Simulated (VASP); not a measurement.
# BeAlS3 (P6/mmm) in VASP: relaxation of cell and atoms with PBE

Aim: the relaxation of cell and atoms of BeAlS3 with PBE.

All numbers are computed with VASP 6.6.1; they aren't measurements. Logs are shortened: lines on timing, memory, paths and dates and some standing lists are left out, and cuts for length are marked.

**1. The cell of the first run**

Symmetry: P6/mmm, No. 191, hexagonal system. Conventional cell: a = 5.118 Å, b = 5.118 Å, c = 4.591 Å, α = 90.00°, β = 90.00°, γ = 120.00°. Within 3.0 Å of Be (site symmetry 6/mmm) lie 2 Al at 2.30 Å and 6 S at 2.56 Å. Within 3.0 Å of Al (site symmetry 6/mmm) lie 2 Be at 2.30 Å. S (site symmetry mmm) has 4 S at 2.56 Å and 2 Be at 2.56 Å and 4 Al at 3.44 Å within 3.5 Å.

The cell was generated, and may not be a known phase.

**2. Relaxation of cell and atoms, PBE**

INCAR reads:

```
PREC = Accurate ; ENCUT = 600
EDIFF = 1E-7 ; ISMEAR = 0
SIGMA = 0.1 ; LREAL = False
LASPH = True ; NELM = 100
ALGO = Normal ; ISIF = 3
LWAVE = False ; LCHARG = False
GGA = PE ; IBRION = 2
NSW = 100 ; EDIFFG = -0.01
```

KPOINTS reads:

```
regular mesh
0
Gamma
  12 12 8
```

POSCAR reads:

```
BeAlS3
1.0
    5.1175741895      0.0000000000      0.0000000000
   -2.5587870947      4.4319492538      0.0000000000
    0.0000000000      0.0000000000      4.5908682359
Be Al S
1 1 3
Direct
    0.0000000000      0.0000000000      0.5000000000
    0.0000000000      0.0000000000      0.0000000000
    0.5000000000      0.0000000000      0.5000000000
    0.0000000000      0.5000000000      0.5000000000
    0.5000000000      0.5000000000      0.5000000000
```

Potentials or basis: VASP PAW PBE potentials, release 64 (Be, Al, S).

Started as:

```bash
$ cat potpaw_PBE.64/Be/POTCAR potpaw_PBE.64/Al/POTCAR potpaw_PBE.64/S/POTCAR > POTCAR
$ mpirun -np 1 vasp_std > vasp.out
```

OUTCAR:

```text
PREC = Accurate
   ENCUT = 600
   EDIFF = 1E-7
   ISMEAR = 0
   LREAL = False
   LASPH = True
   NELM = 100
   ISIF = 3
   GGA = PE
   IBRION = 2
   NSW = 100
   EDIFFG = -0.01

 ion  position               nearest neighbor table
   1  0.000  0.000  0.500-   2 2.30   2 2.30   4 2.56   4 2.56   5 2.56   5 2.56   3 2.56   3 2.56

   2  0.000  0.000  0.000-   1 2.30   1 2.30
   3  0.500  0.000  0.500-   5 2.56   5 2.56   4 2.56   4 2.56   1 2.56   1 2.56
   4  0.000  0.500  0.500-   1 2.56   1 2.56   3 2.56   3 2.56   5 2.56   5 2.56
   5  0.500  0.500  0.500-   3 2.56   3 2.56   1 2.56   1 2.56   4 2.56   4 2.56

  LATTYP: Found a hexagonal cell.
 ALAT       =     5.1175741895
 C/A-ratio  =     0.8970789804

  Lattice vectors:

 A1 = (   5.1175741895,   0.0000000000,   0.0000000000)
 A2 = (  -2.5587870947,   4.4319492538,   0.0000000000)
 A3 = (   0.0000000000,   0.0000000000,   4.5908682359)

Analysis of symmetry for initial positions (statically):
=====================================================================
 Subroutine PRICEL returns:
 Original cell was already a primitive cell.

 Routine SETGRP: Setting up the symmetry group for a
 hexagonal supercell.

 Subroutine GETGRP returns: Found 24 space group operations
 (whereof 24 operations were pure point group operations)
 out of a pool of 24 trial point group operations.

The static configuration has the point symmetry D_6h.

Analysis of symmetry for dynamics (positions and initial velocities):
=====================================================================
 Subroutine PRICEL returns:
 Original cell was already a primitive cell.

 Routine SETGRP: Setting up the symmetry group for a
 hexagonal supercell.

 Subroutine GETGRP returns: Found 24 space group operations
 (whereof 24 operations were pure point group operations)
 out of a pool of 24 trial point group operations.

The dynamic configuration has the point symmetry D_6h.

 Subroutine INISYM returns: Found 24 space group operations
 (whereof 24 operations are pure point group operations),
 and found     1 'primitive' translations

----------------------------------------------------------------------------------------

                                     Primitive cell

  volume of cell :     104.1247

  direct lattice vectors                    reciprocal lattice vectors
     5.117574189  0.000000000  0.000000000     0.195405081  0.112817176  0.000000000
    -2.558787095  4.431949254  0.000000000     0.000000000  0.225634352  0.000000000
     0.000000000  0.000000000  4.590868236     0.000000000  0.000000000  0.217823721

  length of vectors
     5.117574189  5.117574189  4.590868236     0.225634352  0.225634352  0.217823721

  position of ions in fractional coordinates (direct lattice)
     0.000000000  0.000000000  0.500000000
     0.000000000  0.000000000  0.000000000
     0.500000000  0.000000000  0.500000000
     0.000000000  0.500000000  0.500000000
     0.500000000  0.500000000  0.500000000

  ion indices of the primitive-cell ions
   primitive index   ion index
                 1           1
                 2           2
                 3           3
                 4           4
                 5           5

----------------------------------------------------------------------------------------

 KPOINTS: regular mesh

Automatic generation of k-mesh.
 Grid dimensions read from file:
 generate k-points for:   12   12    8

 Generating k-lattice:

  Cartesian coordinates                     Fractional coordinates (reciprocal lattice)
     0.016283757  0.009401431  0.000000000     0.083333333  0.000000000  0.000000000
     0.000000000  0.018802863  0.000000000     0.000000000  0.083333333  0.000000000
     0.000000000  0.000000000  0.027227965     0.000000000  0.000000000  0.125000000

  Length of vectors
     0.018802863  0.018802863  0.027227965

  Shift w.r.t. Gamma in fractional coordinates (k-lattice)
     0.000000000  0.000000000  0.000000000

 Subroutine IBZKPT returns following result:
 ===========================================

 Found     95 irreducible k-points:

 Following reciprocal coordinates:
            Coordinates               Weight
  0.000000  0.000000  0.000000      1.000000
  0.083333 -0.000000  0.000000      6.000000
  0.166667 -0.000000  0.000000      6.000000
  0.250000 -0.000000  0.000000      6.000000
  0.333333  0.000000  0.000000      6.000000
  0.416667  0.000000  0.000000      6.000000
[... 16 lines left out ...]
  0.250000 -0.000000  0.125000     12.000000
  0.333333  0.000000  0.125000     12.000000
 [... further k-points ...]
   k-points           NKPTS =     95   k-points in BZ     NKDIM =     95   number of bands    NBANDS=     15
   number of dos      NEDOS =    301   number of ions     NIONS =      5
   total plane-waves  NPLWV =  70560
   dimension x,y,z NGX =    42 NGY =   42 NGZ =   40
   dimension x,y,z NGXF=    84 NGYF=   84 NGZF=   80
   ions per type =               1   1   3
   NGX,Y,Z   is equivalent  to a cutoff of  13.64, 13.64, 14.48 a.u.
   NGXF,Y,Z  is equivalent  to a cutoff of  27.29, 27.29, 28.97 a.u.
 SYSTEM =  unknown system
   PREC   = accura    normal or accurate (medium, high low for compatibility)
   ISTART =      0    job   : 0-new  1-cont  2-samecut
   ICHARG =      2    charge: 1-file 2-atom 10-const
   ISPIN  =      1    spin polarized calculation?
   LNONCOLLINEAR =      F non collinear calculations
   LSORBIT =      F    spin-orbit coupling
   LASPH  =      T    aspherical Exc in radial PAW
   ENCUT  =  600.0 eV  44.10 Ry    6.64 a.u.  10.22 10.22  9.17*2*pi/ulx,y,z
   NELM   =    100;   NELMIN=  2; NELMDL= -5     # of ELM steps
   EDIFF  = 0.1E-06   stopping-criterion for ELM
   LREAL  =      F    real-space projection
   EDIFFG = -.1E-01   stopping-criterion for IOM
   NSW    =    100    number of steps for IOM
   IBRION =      2    ionic relax: 0-MD 1-quasi-New 2-CG
   NFREE  =      1    steps in history (QN), initial steepest desc. (CG)
   ISIF   =      3    stress and relaxation
   ISYM   =      2    0-nonsym 1-usesym 2-fastsym
   POTIM  = 0.5000    time-step for ionic-motion
   TEBEG  =    0.0;   TEEND  =   0.0 temperature during run
   PSTRESS=    0.0 pullay stress
   NELECT =      23.0000    total number of electrons
   NUPDOWN=      -1.0000    fix difference up-down
   EMIN   =  10.00;   EMAX   =-10.00  energy-range for DOS
   EFERMI =   0.00;   METHOD = LEGACY
   ISMEAR =     0;   SIGMA  =   0.10  broadening in eV -4-tet -1-fermi 0-gaus
   EFERMI_NEDOS =   21; number of points for ismear=-14 and -15
   IALGO  =     38    algorithm
   IMIX   =      4    mixing-type and parameters
     AMIX     =   0.40;   BMIX     =  1.00
     AMIX_MAG =   1.60;   BMIX_MAG =  1.00
  volume/ion in A,a.u.               =      20.82       140.53
  Fermi-wavevector in a.u.,A,eV,Ry     =   0.989615  1.870101 13.324696  0.979337
  Thomas-Fermi vector in A             =   2.121226
   LORBIT       =      0    0 simple, 1 ext, 2 COOP (PROOUT), +10 PAW based schemes
   GGA     = PE    functional components
   LHFCALC =     F    Hartree Fock is set to
   AEXX    =    0.0000 exact exchange contribution
   IVDW    =     0    specifies the selected vdW correction
   LEPSILON=     F    determine dielectric tensor
   LRPA    =     F    only Hartree local field effects (RPA)
 conjugate gradient relaxation of ions
 non-spin polarized calculation
 Gauss-broadening in eV      SIGMA  =   0.10
  energy-cutoff  :      600.00
  volume of cell :      104.12
 maximum number of plane-waves:      3504
 NGX is ok and might be reduce to    42

--------------------------------------- Ionic step        1  -------------------------------------------

 number of electron      23.0000000 magnetization

 Free energy of the ion-electron system (eV)
  ---------------------------------------------------
  ext. energy  EPLUGINS =         0.00000000
  ---------------------------------------------------
  free energy    TOTEN  =       -16.52050168 eV

  energy without entropy =      -16.50251095  energy(sigma->0) =      -16.51150632

------------------------ aborting loop because EDIFF is reached ----------------------------------------

  FORCE on cell =-STRESS in cart. coord.  units (eV):
  Direction    XX          YY          ZZ          XY          YZ          ZX
  --------------------------------------------------------------------------------------
  -------------------------------------------------------------------------------------
  Total       -0.4901997     -0.4901997      0.2354617     -0.0000000      0.0000000      0.0000000
  in kB       -7.5427533     -7.5427533      3.6230724     -0.0000000      0.0000000      0.0000000
  external PRESSURE =      -3.8208114 kB  Pullay stress =       0.0000000 kB
[... 141 lines left out ...]
  energy  without entropy=      -16.5047609500  energy(sigma->0) =      -16.51405480

--------------------------------------- Ionic step        5  -------------------------------------------

 number of electron      23.0000001 magnetization

 Free energy of the ion-electron system (eV)
  ---------------------------------------------------
  ext. energy  EPLUGINS =         0.00000000
  ---------------------------------------------------
  free energy    TOTEN  =       -16.52337739 eV

  energy without entropy =      -16.50479385  energy(sigma->0) =      -16.51408562

 E-fermi :   4.0039     XC(G=0):  -8.8590

 val. band max:        3.9930727275   @ k =   0.0833   0.0833   0.1250
 cond. band min:       4.0142213828   @ k =   0.3333   0.1667   0.1250
 fundamental gap:      0.0211486552
 Fermi energy:         4.0038842733

 k-point     1 :       0.0000    0.0000    0.0000
  band No.  band energies     occupation
      1     -11.4957      2.00000
      2      -7.0094      2.00000
      3      -7.0094      2.00000
      4      -3.3566      2.00000
      5      -2.0459      2.00000
      6      -2.0459      2.00000
      7      -0.7134      2.00000
      8      -0.5932      2.00000
      9       3.4039      2.00000
     10       3.4039      2.00000
     11       4.5720      0.00000
     12       4.8584      0.00000
     13       6.1748      0.00000
     14       7.0007      0.00000
     15       7.0007      0.00000
[... 397 lines left out ...]
 k-point    24 :       0.3333    0.0000    0.1250
  band No.  band energies     occupation
      1     -10.8891      2.00000
      2      -8.7356      2.00000
      3      -7.2809      2.00000
      4      -3.0626      2.00000
      5      -0.8216      2.00000
      6      -0.4311      2.00000
      7      -0.1790      2.00000
      8       1.3647      2.00000
      9       2.0509      2.00000
     10       3.0938      2.00000
     11       3.4307      2.00000
     12       3.8953      1.87553
     13       4.0338      0.67262
     14       6.1389      0.00000
     15       6.3608      0.00000

 [... further k-points ...]

------------------------ aborting loop because EDIFF is reached ----------------------------------------

  FORCE on cell =-STRESS in cart. coord.  units (eV):
  Direction    XX          YY          ZZ          XY          YZ          ZX
  --------------------------------------------------------------------------------------
  -------------------------------------------------------------------------------------
  Total       -0.0052734     -0.0052734     -0.0088064     -0.0000000     -0.0000000      0.0000000
  in kB       -0.0815031     -0.0815031     -0.1361067     -0.0000000     -0.0000000      0.0000000
  external PRESSURE =      -0.0997043 kB  Pullay stress =       0.0000000 kB
[... 20 lines left out ...]
  FREE ENERGIE OF THE ION-ELECTRON SYSTEM (eV)
  ---------------------------------------------------
  free  energy   TOTEN  =       -16.5233773924 eV

  energy  without entropy=      -16.5047938523  energy(sigma->0) =      -16.51408562

 reached required accuracy - stopping structural energy minimisation
```

It took 5.6 min on 1 thread of Intel Xeon 8481C, shared host; peak memory 0.39 GiB.

What came out:

* Free energy: -16.5234 eV
* Relaxed volume: 20.73 Å³/atom
* Relaxed cell: a = 5.094 Å, b = 5.094 Å, c = 4.614 Å, α = 90.00°, β = 90.00°, γ = 120.00°
* Space group after relaxing (to 0.1 Å): P6/mmm (No. 191)
* Energy gained by relaxing: 0.6 meV/atom
* Ionic steps: 5
* Pressure after relaxing: 0.0 GPa
* Band gap on the k mesh: zero (an odd number of electrons rules out a gap without spin polarisation)

Step by step:
```
step  energy change (eV)  largest force (eV/Å)  pressure (GPa)  volume (Å³)
   1              0.0000                0.0000           -0.38       104.12
   2             -0.0027                0.0000            0.08       103.38
   3             -0.0027                0.0000            0.10       103.35
   4             -0.0028                0.0000            0.04       103.51
   5             -0.0029                0.0000           -0.01       103.66
```

Final structure:
```
Be Al S
1.0
     5.09369    0.00000    0.00000
    -2.54685    4.41127    0.00000
     0.00000    0.00000    4.61351
Be Al S
1 1 3
Direct
  0.00000 0.00000 0.50000
  0.00000 0.00000 0.00000
  0.50000 0.00000 0.50000
  0.00000 0.50000 0.50000
  0.50000 0.50000 0.50000
```

Levels at points of the mesh, in eV from the Fermi level:
```csv
k point,band 10,band 11,band 12,band 13,band 14,band 15
"(0.00, 0.00, 0.00)",-0.60,0.57,0.85,2.17,3.00,3.00
"(0.50, 0.00, 0.00)",-1.89,-1.33,-0.84,-0.05,0.98,3.10
"(0.00, 0.00, 0.50)",-1.06,-1.06,1.77,1.77,2.19,3.44
"(0.50, 0.00, 0.50)",-1.84,-1.65,-1.61,1.26,2.89,3.26
```

Caveat: an odd number of electrons without spin polarisation forces a metal; a magnetic or distorted state may lie lower.

The gap in the log of VASP goes by the Fermi energy; the results here count the filled bands.